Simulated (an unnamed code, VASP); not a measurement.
**One calculation of Si3Ge, two programs**

File POSCAR:

```
Si3Ge
1.0
    1.9426527489      1.1215910875      6.3409676215
   -1.9426527489      1.1215910875      6.3409676215
    0.0000000000     -2.2431821750      6.3409676214
Si Ge
3 1
Direct
    1.0013363433      0.0013363433      0.0013363433
    0.4987055952      0.4987055952      0.4987055952
    0.3750071689      0.3750071689      0.3750071689
    0.8749508926      0.8749508926      0.8749508926
```

INCAR.step1

```
  PREC = Accurate
  ENCUT = 520
  EDIFF = 1E-5
  ISMEAR = 0
  SIGMA = 0.01
  LREAL = F
  LASPH = T
  NELM = 80
  ALGO = Normal
  ISIF = 2
  LWAVE = T
  LCHARG = F
  NBANDS = 21
  GGA = PE
```

File INCAR.step2:

```
  PREC = Accurate
  ENCUT = 520
  EDIFF = 1E-6
  ISMEAR = 0
  SIGMA = 0.01
  LREAL = F
  LASPH = T
  NELM = 80
  ALGO = Normal
  ISIF = 2
  LWAVE = F
  LCHARG = F
  GGA = PE
  LHFCALC = T
  AEXX = 0.2
  HFSCREEN = 0.2078
  PRECFOCK = Normal
  NBANDS = 21
  ISTART = 1
```

File KPOINTS:

```
regular mesh
0
Gamma
  4 4 4
```

Input for the unnamed code:

```yaml
crystal:
  lattice:
    - [1.9426527489, 1.1215910875, 6.3409676215]
    - [-1.9426527489, 1.1215910875, 6.3409676215]
    - [0.0, -2.243182175, 6.3409676214]
  atoms:
    - { symbol: Si, position: [1.0013363433, 0.0013363433, 0.0013363433] }
    - { symbol: Si, position: [0.4987055952, 0.4987055952, 0.4987055952] }
    - { symbol: Si, position: [0.3750071689, 0.3750071689, 0.3750071689] }
    - { symbol: Ge, position: [0.8749508926, 0.8749508926, 0.8749508926] }
kpoints:
  mp_grid: { grid: [4, 4, 4] }
hamiltonian:
  xc:
    exchange: pbe
    correlation: pbe
    exx: { coeff: 0.2, omega: 0.2078 }
scf:
  occupations: { method: fixed }
  n_extra_bands: 5
output:
  forces: true
  stress: true
  eigenvalues: true
```

Alike in both runs: task single point; functional PBE-based screened hybrid with a share of 0.2 of exact exchange and HFSCREEN = 0.2078; k mesh 4 × 4 × 4; no spin polarisation.

|  | VASP | unnamed code |
| --- | --- | --- |
| version | VASP 6.6.1 | unnamed code |
| potentials or method | VASP PAW PBE potentials, release 64 (Si, Ge_d) | plane waves |
| plane-wave cutoff (eV) | 520 | 420 |
| occupations | gaussian, width 0.01 eV | fixed |
| valence electrons in the cell | 26 | 26 |

```tsv
	VASP	unnamed code	unnamed code less VASP
gap on the k mesh at the Fermi level (eV)	1.06	1.05	-0.010
pressure (GPa)	0.4	0.6	+0.21
traceless stress, the component that is largest in VASP (GPa)	-0.90	-0.91	-0.010
rms of the force components (eV/Å)	0.021	0.019	-0.0016
```

VASP's potentials were made for PBE, not for PBE-based screened hybrid. Atom by atom the forces differ by 0.002 eV/Å (rms over components). The unnamed code's warnings: stress exchange threshold loose, stress scf threshold loose.

The k mesh is coarse, so the values compare programs but aren't converged.

Run times:

|  | unnamed code | VASP |
| --- | --- | --- |
| wall time | 19 s | not given |
| run on | 4 threads | 1 core |
| processor | Arm Neoverse V1 | Intel Xeon 6975P-C (Granite Rapids) |
| launch command | `dft run input.yaml --threads 4 --pin off --max-ram 3686MiB --backend cpu --events-out ev --progress --plain --runs-dir out` | `mpirun -np 1 vasp_std > vasp.out` |

Each run was timed once on a shared host, so it is rough. A run may also have computed things that aren't shown. The unnamed code was a development build.
